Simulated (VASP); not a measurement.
Input of a VASP 6.6.1 run:

Contents of INCAR:

```
SYSTEM = CdSe
ALGO = Normal
DIPOL = 0.5 0.5 0.333
EDIFF = 1E-6
ENCUT = 400
GGA = PE
GGA_COMPAT = .FALSE.
IDIPOL = 3
ISIF = 2
ISMEAR = -1
LASPH = .TRUE.
LCHARG = .FALSE.
LDIPOL = .TRUE.
LREAL = .FALSE.
LWAVE = .FALSE.
NBANDS = 16
NELM = 120
NELMDL = -8
PREC = Accurate
SIGMA = 0.02
```

The input KPOINTS:

```
k-points
0
G
  6 6 1
  0 0 0
```

The input POSCAR:

```
CdSe
1.0
    4.4303888022      0.0000000000      0.0000000000
   -2.2151944011      3.8368292514      0.0000000000
    0.0000000000      0.0000000000     24.6000000000
Cd Se
1 1
Direct
    0.3333333333      0.6666666667      0.3269256147
    0.6666666667      0.3333333333      0.3397410520
```

Potentials or basis: VASP PAW PBE potentials, release 64 (Cd, Se).

Command:

```sh
$ cat potpaw_PBE.64/Cd/POTCAR potpaw_PBE.64/Se/POTCAR > POTCAR
$ mpirun -np 1 vasp_std > vasp.out
```

(1) Estimate the band gap on the k mesh.

(2) Predict the largest force.

Answers

(1) 1.21 eV.

(2) 0.015 eV/Å.

The PBE single point behind this (2 atoms in its input) took 68 s of wall time on one MPI rank of Intel Xeon 8481C. The host was shared with other jobs, which can slow a run.
